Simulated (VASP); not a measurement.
Here is a VASP 6.6.1 calculation.

The input INCAR:

```
SYSTEM = Cs8MgSn8I24
PREC     = Accurate       ! precision mode
ENCUT    = 400            ! plane-wave cutoff, eV
EDIFF    = 1E-6           ! SCF threshold, eV
ISMEAR   = -1             ! smearing method
SIGMA    = 0.05           ! smearing width, eV
LREAL    = Auto         
LASPH    = .TRUE.         ! aspherical terms in the spheres
NELM     = 120            ! most SCF steps
ALGO     = Normal         ! electronic algorithm
ISIF     = 2              ! what is computed and relaxed
LWAVE    = .FALSE.        ! write WAVECAR
LCHARG   = .TRUE.         ! write CHGCAR
GGA      = PS             ! functional
LELF     = .TRUE.         ! ELF
LVHAR    = .TRUE.       
NBANDS   = 203            ! bands
NELECT   = 352.0        
ISYM     = -1           
GGA_COMPAT= .FALSE.
```

The input KPOINTS:

```
explicit points
1
Reciprocal
  0.25000000   0.25000000   0.25000000 1
```

The input POSCAR:

```
Cs8MgSn8I24
1.0
   12.3144620000      0.0000000000      0.0000000000
    0.0000000000     12.3144620000      0.0000000000
    0.0000000000      0.0000000000     12.3144620000
Cs Sn I Mg
8 8 24 1
Direct
    0.9862750000      0.9835670000      0.0000010000
    0.9699650000      0.9713870000      0.5016260000
    0.9745660000      0.5116500000      0.0002150000
    0.9781680000      0.5149960000      0.4991960000
    0.5128840000      0.9745720000      0.0001580000
    0.5129410000      0.9789840000      0.4990270000
    0.5218460000      0.5225260000      0.0008610000
    0.5509130000      0.5470090000      0.5006790000
    0.2366880000      0.2369330000      0.2373450000
    0.2368790000      0.2371490000      0.7598920000
    0.2510470000      0.7487070000      0.2511650000
    0.2509550000      0.7490490000      0.7500670000
    0.7482910000      0.2514500000      0.2507930000
    0.7485920000      0.2513100000      0.7501840000
    0.7522780000      0.7529340000      0.2486520000
    0.7520390000      0.7526470000      0.7516700000
    0.2898000000      0.2910570000      0.9988580000
    0.1854320000      0.1839520000      0.5006150000
    0.2504580000      0.6958480000      0.0002560000
    0.2497820000      0.7923030000      0.4997820000
    0.6950860000      0.2516730000      0.0001660000
    0.7913460000      0.2514550000      0.4996860000
    0.7513940000      0.7514710000      0.0002350000
    0.7571800000      0.7580810000      0.5001260000
    0.9897030000      0.2517950000      0.1984580000
    0.9893090000      0.2523410000      0.8013790000
    0.0014940000      0.7460680000      0.2501520000
    0.0012140000      0.7466080000      0.7508900000
    0.4810470000      0.2563280000      0.3287030000
    0.4805470000      0.2559510000      0.6675830000
    0.5013030000      0.7471070000      0.2511750000
    0.5010490000      0.7462560000      0.7489550000
    0.2540510000      0.9900800000      0.1986300000
    0.2542900000      0.9896200000      0.8014500000
    0.2538780000      0.4814300000      0.3286100000
    0.2538580000      0.4808720000      0.6676200000
    0.7435220000      0.0020480000      0.2503080000
    0.7443310000      0.0016760000      0.7508550000
    0.7491130000      0.5017900000      0.2508520000
    0.7479980000      0.5014610000      0.7494520000
    0.3398320000      0.3415860000      0.4980230000
```

Potentials or basis: VASP PAW PBE potentials, release 64 (Cs_sv, Sn_d, I, Mg).

Launch:

```bash
$ cat potpaw_PBE.64/Cs_sv/POTCAR potpaw_PBE.64/Sn_d/POTCAR potpaw_PBE.64/I/POTCAR potpaw_PBE.64/Mg/POTCAR > POTCAR
$ mpirun -np 1 vasp_std > vasp.out
```

**Question.** Estimate the largest force.

**Answer.** 0.025 eV/Å.

Forces in eV/Å, atoms in the order of the input:
```
Cs  -0.002 -0.002 -0.002
Cs   0.005  0.007 -0.006
Cs   0.002  0.002  0.001
Cs   0.004  0.002  0.000
Cs   0.000  0.003  0.000
Cs   0.000  0.005  0.000
Cs   0.000  0.001  0.000
Cs   0.000  0.001  0.000
Sn   0.003  0.003 -0.007
Sn   0.004  0.003 -0.008
Sn   0.002 -0.009  0.002
Sn   0.001 -0.007 -0.003
Sn  -0.010  0.005  0.004
Sn  -0.007  0.003 -0.005
Sn   0.001  0.000  0.000
Sn   0.003  0.001 -0.003
I    0.001  0.002  0.009
I    0.006  0.006  0.002
I   -0.007 -0.002 -0.001
I    0.000  0.002  0.000
I    0.001 -0.007  0.002
I    0.003  0.000  0.001
I    0.004  0.005  0.000
I   -0.017 -0.017 -0.002
I    0.001 -0.001  0.001
I   -0.005  0.002 -0.001
I    0.002 -0.001  0.000
I    0.003 -0.002  0.003
I    0.001 -0.002  0.010
I   -0.001  0.000 -0.005
I   -0.001 -0.002 -0.001
I   -0.001  0.000  0.002
I   -0.001 -0.001  0.001
I    0.000 -0.002  0.000
I   -0.002  0.002  0.004
I    0.002  0.000 -0.003
I    0.002 -0.002  0.000
I    0.001  0.000  0.004
I   -0.001  0.005 -0.001
I   -0.003  0.001  0.004
Mg   0.004 -0.006 -0.003
```

Caveat: the cell carries a net charge on a neutralising background, which shifts energy and pressure; the PAW data sets were made with another functional, which shifts forces and pressure a little.

Time and hardware: the PBEsol single point behind this (41 atoms in its input) took 9.9 min of wall time on one MPI rank of AMD EPYC 7R13 (Zen 3). The host was shared with other jobs.
